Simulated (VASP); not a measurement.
# Ti2Ge (P6/mmm) in VASP: a series of runs

The runs below take Ti2Ge through single point, with PBE.

Everything below comes from runs of VASP 6.6.1. Logs are shortened: lines on timing, memory, paths and dates and some standing lists are left out, and cuts for length are marked.

## Step 1: The cell of the first run

Symmetry: P6/mmm, No. 191, hexagonal system. The conventional cell has a = 4.665 Å, b = 4.665 Å, c = 2.779 Å, α = 90.00°, β = 90.00°, γ = 120.00°. Ti (site symmetry -6m2) has 5 Ti at 2.69 to 2.78 Å and 3 Ge at 2.69 Å within 3.6 Å. Ge (site symmetry 6/mmm) has 6 Ti at 2.69 Å and 2 Ge at 2.78 Å within 3.6 Å.

The cell was generated, and may not be a known phase.

## Step 2: Single point, PBE

Contents of INCAR:

```
SYSTEM = Ti2Ge
ALGO = Normal ; EDIFF = 1E-6
ENCUT = 500 ; GGA = PE
GGA_COMPAT = .False. ; ISIF = 2
ISMEAR = 0 ; LASPH = .True.
LCHARG = .False. ; LREAL = .False.
LWAVE = .False. ; NBANDS = 26
NELM = 120 ; PREC = Accurate
SIGMA = 0.1
```

Contents of KPOINTS:

```
k-points
0
Gamma
  6 6 4
  0 0 0
```

Contents of POSCAR:

```
Ti2Ge
1.0
    4.6649632580     -0.0000000036      0.0000000000
   -2.3324816259      4.0399766910      0.0000000000
    0.0000000000      0.0000000000      2.7791739490
Ti Ge
2 1
Direct
    0.3333333333      0.6666666667      0.0000000000
    0.6666666667      0.3333333333      0.0000000000
    0.0000000000      0.0000000000      0.0000000000
```

Potentials or basis: VASP PAW PBE potentials, release 64 (Ti_sv, Ge_d).

Command:

```console
$ cat potpaw_PBE.64/Ti_sv/POTCAR potpaw_PBE.64/Ge_d/POTCAR > POTCAR
$ mpirun -np 1 vasp_std > vasp.out
```

OUTCAR:

```text
SYSTEM = Ti2Ge
   EDIFF = 1E-6
   ENCUT = 500
   GGA = PE
   ISIF = 2
   ISMEAR = 0
   LASPH = .True.
   LREAL = .False.
   NELM = 120
   PREC = Accurate

 ion  position               nearest neighbor table
   1  0.333  0.667  0.000-   2 2.69   3 2.69   2 2.69   3 2.69   3 2.69   2 2.69
   2  0.667  0.333  0.000-   1 2.69   3 2.69   1 2.69   3 2.69   3 2.69   1 2.69
   3  0.000  0.000  0.000-   1 2.69   2 2.69   2 2.69   1 2.69   2 2.69   1 2.69

  LATTYP: Found a hexagonal cell.
 ALAT       =     4.6649632580
 C/A-ratio  =     0.5957547349

  Lattice vectors:

 A1 = (   4.6649632580,  -0.0000000036,   0.0000000000)
 A2 = (  -2.3324816259,   4.0399766910,   0.0000000000)
 A3 = (   0.0000000000,   0.0000000000,   2.7791739490)

Analysis of symmetry for initial positions (statically):
=====================================================================
 Subroutine PRICEL returns:
 Original cell was already a primitive cell.

 Routine SETGRP: Setting up the symmetry group for a
 hexagonal supercell.

 Subroutine GETGRP returns: Found 24 space group operations
 (whereof 24 operations were pure point group operations)
 out of a pool of 24 trial point group operations.

The static configuration has the point symmetry D_6h.

Analysis of symmetry for dynamics (positions and initial velocities):
=====================================================================
 Subroutine PRICEL returns:
 Original cell was already a primitive cell.

 Routine SETGRP: Setting up the symmetry group for a
 hexagonal supercell.

 Subroutine GETGRP returns: Found 24 space group operations
 (whereof 24 operations were pure point group operations)
 out of a pool of 24 trial point group operations.

The dynamic configuration has the point symmetry D_6h.

 Subroutine INISYM returns: Found 24 space group operations
 (whereof 24 operations are pure point group operations),
 and found     1 'primitive' translations

----------------------------------------------------------------------------------------

                                     Primitive cell

  volume of cell :      52.3773

  direct lattice vectors                    reciprocal lattice vectors
     4.664963258 -0.000000004  0.000000000     0.214363961  0.123763090  0.000000000
    -2.332481626  4.039976691  0.000000000     0.000000000  0.247526181  0.000000000
     0.000000000  0.000000000  2.779173949     0.000000000  0.000000000  0.359819147

  length of vectors
     4.664963258  4.664963258  2.779173949     0.247526181  0.247526181  0.359819147

  position of ions in fractional coordinates (direct lattice)
     0.333333333  0.666666667  0.000000000
     0.666666667  0.333333333  0.000000000
     0.000000000  0.000000000  0.000000000

  ion indices of the primitive-cell ions
   primitive index   ion index
                 1           1
                 2           2
                 3           3

----------------------------------------------------------------------------------------

 KPOINTS: k-points

Automatic generation of k-mesh.
 Grid dimensions read from file:
 generate k-points for:    6    6    4

 Generating k-lattice:

  Cartesian coordinates                     Fractional coordinates (reciprocal lattice)
     0.035727327  0.020627182  0.000000000     0.166666667  0.000000000  0.000000000
     0.000000000  0.041254363  0.000000000     0.000000000  0.166666667  0.000000000
     0.000000000  0.000000000  0.089954787     0.000000000  0.000000000  0.250000000

  Length of vectors
     0.041254363  0.041254363  0.089954787

  Shift w.r.t. Gamma in fractional coordinates (k-lattice)
     0.000000000  0.000000000  0.000000000

 Subroutine IBZKPT returns following result:
 ===========================================

 Found     21 irreducible k-points:

 Following reciprocal coordinates:
            Coordinates               Weight
  0.000000  0.000000  0.000000      1.000000
  0.166667  0.000000  0.000000      6.000000
  0.333333 -0.000000  0.000000      6.000000
  0.500000 -0.000000  0.000000      3.000000
  0.166667  0.166667  0.000000      6.000000
  0.333333  0.166667  0.000000     12.000000
[... 13 lines left out ...]
  0.333333  0.166667  0.500000     12.000000
  0.333333  0.333333  0.500000      2.000000
   k-points           NKPTS =     21   k-points in BZ     NKDIM =     21   number of bands    NBANDS=     26
   number of dos      NEDOS =    301   number of ions     NIONS =      3
   total plane-waves  NPLWV =  25920
   dimension x,y,z NGX =    36 NGY =   36 NGZ =   20
   dimension x,y,z NGXF=    72 NGYF=   72 NGZF=   40
   ions per type =               2   1
   NGX,Y,Z   is equivalent  to a cutoff of  12.83, 12.83, 11.96 a.u.
   NGXF,Y,Z  is equivalent  to a cutoff of  25.66, 25.66, 23.93 a.u.
 SYSTEM =  Ti2Ge
   PREC   = accura    normal or accurate (medium, high low for compatibility)
   ISTART =      0    job   : 0-new  1-cont  2-samecut
   ICHARG =      2    charge: 1-file 2-atom 10-const
   ISPIN  =      1    spin polarized calculation?
   LNONCOLLINEAR =      F non collinear calculations
   LSORBIT =      F    spin-orbit coupling
   LASPH  =      T    aspherical Exc in radial PAW
   ENCUT  =  500.0 eV  36.75 Ry    6.06 a.u.   8.51  8.51  5.07*2*pi/ulx,y,z
   NELM   =    120;   NELMIN=  2; NELMDL= -5     # of ELM steps
   EDIFF  = 0.1E-05   stopping-criterion for ELM
   LREAL  =      F    real-space projection
   EDIFFG = 0.1E-04   stopping-criterion for IOM
   NSW    =      0    number of steps for IOM
   IBRION =     -1    ionic relax: 0-MD 1-quasi-New 2-CG
   NFREE  =      0    steps in history (QN), initial steepest desc. (CG)
   ISIF   =      2    stress and relaxation
   ISYM   =      2    0-nonsym 1-usesym 2-fastsym
   POTIM  = 0.5000    time-step for ionic-motion
   TEBEG  =    0.0;   TEEND  =   0.0 temperature during run
   PSTRESS=    0.0 pullay stress
   NELECT =      38.0000    total number of electrons
   NUPDOWN=      -1.0000    fix difference up-down
   EMIN   =  10.00;   EMAX   =-10.00  energy-range for DOS
   EFERMI =   0.00;   METHOD = LEGACY
   ISMEAR =     0;   SIGMA  =   0.10  broadening in eV -4-tet -1-fermi 0-gaus
   EFERMI_NEDOS =   21; number of points for ismear=-14 and -15
   IALGO  =     38    algorithm
   IMIX   =      4    mixing-type and parameters
     AMIX     =   0.40;   BMIX     =  1.00
     AMIX_MAG =   1.60;   BMIX_MAG =  1.00
  volume/ion in A,a.u.               =      17.46       117.82
  Fermi-wavevector in a.u.,A,eV,Ry     =   1.471031  2.779845 29.442076  2.163932
  Thomas-Fermi vector in A             =   2.586216
   LORBIT       =      0    0 simple, 1 ext, 2 COOP (PROOUT), +10 PAW based schemes
   GGA     = PE    functional components
   LHFCALC =     F    Hartree Fock is set to
   AEXX    =    0.0000 exact exchange contribution
   IVDW    =     0    specifies the selected vdW correction
   LEPSILON=     F    determine dielectric tensor
   LRPA    =     F    only Hartree local field effects (RPA)
 non-spin polarized calculation
 Gauss-broadening in eV      SIGMA  =   0.10
  energy-cutoff  :      500.00
  volume of cell :       52.38
 maximum number of plane-waves:      1366
 NGX is ok and might be reduce to    36

 number of electron      37.9999988 magnetization

 Free energy of the ion-electron system (eV)
  ---------------------------------------------------
  ext. energy  EPLUGINS =         0.00000000
  ---------------------------------------------------
  free energy    TOTEN  =       -19.95426615 eV

  energy without entropy =      -19.93440701  energy(sigma->0) =      -19.94433658

 E-fermi :   7.7717     XC(G=0): -11.4770

 val. band max:        7.7445173544   @ k =   0.5000  -0.0000   0.5000
 cond. band min:       7.7783585068   @ k =   0.3333   0.3333   0.0000
 fundamental gap:      0.0338411524
 Fermi energy:         7.7716608888

 k-point     1 :       0.0000    0.0000    0.0000
  band No.  band energies     occupation
      1     -48.7979      2.00000
      2     -48.6496      2.00000
      3     -25.2623      2.00000
      4     -25.2623      2.00000
      5     -24.7952      2.00000
      6     -24.7952      2.00000
[... 18 lines left out ...]
     25      10.9970      0.00000
     26      12.2353      0.00000

 k-point     2 :       0.1667    0.0000    0.0000
  band No.  band energies     occupation
      1     -48.7892      2.00000
      2     -48.6585      2.00000
      3     -25.2740      2.00000
      4     -25.2404      2.00000
      5     -24.8188      2.00000
      6     -24.7827      2.00000
[... 18 lines left out ...]
     25      11.0502      0.00000
     26      11.2675      0.00000

 k-point     3 :       0.3333   -0.0000    0.0000
  band No.  band energies     occupation
      1     -48.7668      2.00000
      2     -48.6812      2.00000
      3     -25.2958      2.00000
      4     -25.1899      2.00000
      5     -24.8726      2.00000
      6     -24.7594      2.00000
[... 18 lines left out ...]
     25      10.7659      0.00000
     26      11.1464      0.00000

 k-point     4 :       0.5000   -0.0000    0.0000
  band No.  band energies     occupation
      1     -48.7488      2.00000
      2     -48.6994      2.00000
      3     -25.3061      2.00000
      4     -25.1587      2.00000
      5     -24.9052      2.00000
      6     -24.7484      2.00000
[... 18 lines left out ...]
     25      10.7573      0.00000
     26      11.1876      0.00000

 k-point     5 :       0.1667    0.1667    0.0000
  band No.  band energies     occupation
      1     -48.7734      2.00000
      2     -48.6745      2.00000
      3     -25.2961      2.00000
      4     -25.1955      2.00000
      5     -24.8653      2.00000
      6     -24.7603      2.00000
[... 18 lines left out ...]
     25      11.0279      0.00000
     26      11.1408      0.00000

 k-point     6 :       0.3333    0.1667    0.0000
  band No.  band energies     occupation
      1     -48.7488      2.00000
      2     -48.6994      2.00000
      3     -25.3189      2.00000
      4     -25.1300      2.00000
      5     -24.9317      2.00000
      6     -24.7377      2.00000
[... 340 lines left out ...]
 k-point    18 :       0.5000   -0.0000    0.5000
  band No.  band energies     occupation
      1     -48.6807      2.00000
      2     -48.6328      2.00000
      3     -25.2554      2.00000
      4     -25.2330      2.00000
      5     -25.2059      2.00000
      6     -25.0905      2.00000
[... 18 lines left out ...]
     25      10.7996      0.00000
     26      11.3061      0.00000

 k-point    19 :       0.1667    0.1667    0.5000
  band No.  band energies     occupation
      1     -48.7045      2.00000
      2     -48.6088      2.00000
      3     -25.2800      2.00000
      4     -25.2237      2.00000
      5     -25.1813      2.00000
      6     -25.1276      2.00000
[... 18 lines left out ...]
     25      11.2567      0.00000
     26      11.4711      0.00000

 k-point    20 :       0.3333    0.1667    0.5000
  band No.  band energies     occupation
      1     -48.6807      2.00000
      2     -48.6328      2.00000
      3     -25.2554      2.00000
      4     -25.2446      2.00000
      5     -25.2060      2.00000
      6     -25.0641      2.00000
[... 18 lines left out ...]
     25      11.2460      0.00000
     26      11.2513      0.00000

 k-point    21 :       0.3333    0.3333    0.5000
  band No.  band energies     occupation
      1     -48.6568      2.00000
      2     -48.6568      2.00000
      3     -25.2588      2.00000
      4     -25.2307      2.00000
      5     -25.2307      2.00000
      6     -24.9692      2.00000
[... 18 lines left out ...]
     25      11.3979      0.00000
     26      12.2116      0.00000

------------------------ aborting loop because EDIFF is reached ----------------------------------------

  FORCE on cell =-STRESS in cart. coord.  units (eV):
  Direction    XX          YY          ZZ          XY          YZ          ZX
  --------------------------------------------------------------------------------------
  -------------------------------------------------------------------------------------
  Total        0.0658795      0.0658795     -0.0734123     -0.0000000     -0.0000000      0.0000000
  in kB        2.0151992      2.0151992     -2.2456210     -0.0000000     -0.0000000      0.0000000
  external PRESSURE =       0.5949258 kB  Pullay stress =       0.0000000 kB

 VOLUME and BASIS-vectors are now :
 -----------------------------------------------------------------------------
  energy-cutoff  :      500.00
  volume of cell :       52.38
      direct lattice vectors                 reciprocal lattice vectors
     4.664963258 -0.000000004  0.000000000     0.214363961  0.123763090  0.000000000
    -2.332481626  4.039976691  0.000000000     0.000000000  0.247526181  0.000000000
     0.000000000  0.000000000  2.779173949     0.000000000  0.000000000  0.359819147

 POSITION                                       TOTAL-FORCE (eV/Angst)
 -----------------------------------------------------------------------------------
      0.00000      2.69332      0.00000        -0.000000      0.000000      0.000000
      2.33248      1.34666      0.00000         0.000000      0.000000      0.000000
      0.00000      0.00000      0.00000         0.000000     -0.000000      0.000000
 -----------------------------------------------------------------------------------
    total drift:                               -0.000000      0.000000      0.000000

  FREE ENERGIE OF THE ION-ELECTRON SYSTEM (eV)
  ---------------------------------------------------
  free  energy   TOTEN  =       -19.9542661453 eV

  energy  without entropy=      -19.9344070121  energy(sigma->0) =      -19.94433658
```

It took 21 s on 1 thread of Intel Xeon 8481C, shared host; peak memory 0.17 GiB.

Results:

| Quantity | Value |
| --- | --- |
| Free energy | -19.9543 eV |
| Pressure | 0.1 GPa |
| Band gap on the k mesh | zero (bands 19 and 20 overlap by 0.42 eV) |

Stress tensor (GPa, compression positive):
```
 0.20  0.00  0.00
 0.00  0.20  0.00
 0.00  0.00 -0.22
```

Caveat: the k points lie up to 0.57 Å⁻¹ apart.

## Step 3: Single point, PBE

This run uses another cell than the first one, of 17.19 Å³/atom.

Contents of INCAR:

```
PREC     = Accurate       # precision mode
ENCUT    = 500            # plane-wave cutoff, eV
EDIFF    = 1E-6           # SCF threshold, eV
ISMEAR   = 0              # smearing method
SIGMA    = 0.1            # smearing width, eV
LREAL    = False          # projectors in reciprocal space
LASPH    = True           # aspherical terms in the spheres
NELM     = 120            # most SCF steps
ALGO     = Normal         # electronic algorithm
ISIF     = 2              # what is computed and relaxed
LWAVE    = False          # write WAVECAR
LCHARG   = False          # write CHGCAR
GGA      = PE             # functional
NBANDS   = 26             # bands
GGA_COMPAT= False
```

Contents of KPOINTS:

```
regular mesh
0
Gamma
  6 6 4
```

Contents of POSCAR:

```
Ti2Ge
1.0
    3.7695904900      0.0000000000      0.0000000000
   -1.8847952400      3.2645611200      0.0000000000
    0.0000000000      0.0000000000      4.1913976700
Ti Ge
2 1
Direct
    0.3333333300      0.6666666700      0.0000000000
    0.6666666700      0.3333333300      0.0000000000
    0.0000000000      0.0000000000      0.0000000000
```

Potentials or basis: VASP PAW PBE potentials, release 64 (Ti_sv, Ge_d).

Command:

```console
$ cat potpaw_PBE.64/Ti_sv/POTCAR potpaw_PBE.64/Ge_d/POTCAR > POTCAR
$ mpirun -np 1 vasp_std > vasp.out
```

Run time: 23 s. Hardware: 1 thread of Intel Xeon (Emerald Rapids), shared host; peak memory 0.17 GiB.

It converged, with:

| Quantity | Value |
| --- | --- |
| Free energy | -10.9640 eV |
| Pressure | 79.0 GPa |
| Band gap on the k mesh | zero (bands 19 and 20 overlap by 0.12 eV) |

Stress tensor (GPa, compression positive):
```
123.97   0.00   0.00
  0.00 123.97   0.00
  0.00   0.00 -10.92
```

Levels at points of the mesh, in eV from the Fermi level:
```csv
k point,band 15,band 16,band 17,band 18,band 19,band 20,band 21,band 22,band 23,band 24
"(0.00, 0.00, 0.00)",-3.32,-3.32,-1.86,-0.32,0.00,0.00,1.48,1.48,3.20,3.20
"(0.50, 0.00, 0.00)",-3.49,-2.96,-2.48,-0.86,-0.84,-0.03,1.62,2.02,3.08,3.97
"(0.00, 0.00, 0.50)",-3.29,-3.26,-3.26,-0.22,-0.22,0.74,1.52,1.52,2.94,2.94
"(0.50, 0.00, 0.50)",-3.58,-3.10,-2.92,-1.18,-0.54,0.34,2.01,3.25,3.63,3.98
```

Caveat: the k points lie up to 0.37 Å⁻¹ apart.

The gap in the log of VASP goes by the Fermi energy; the results here count the filled bands.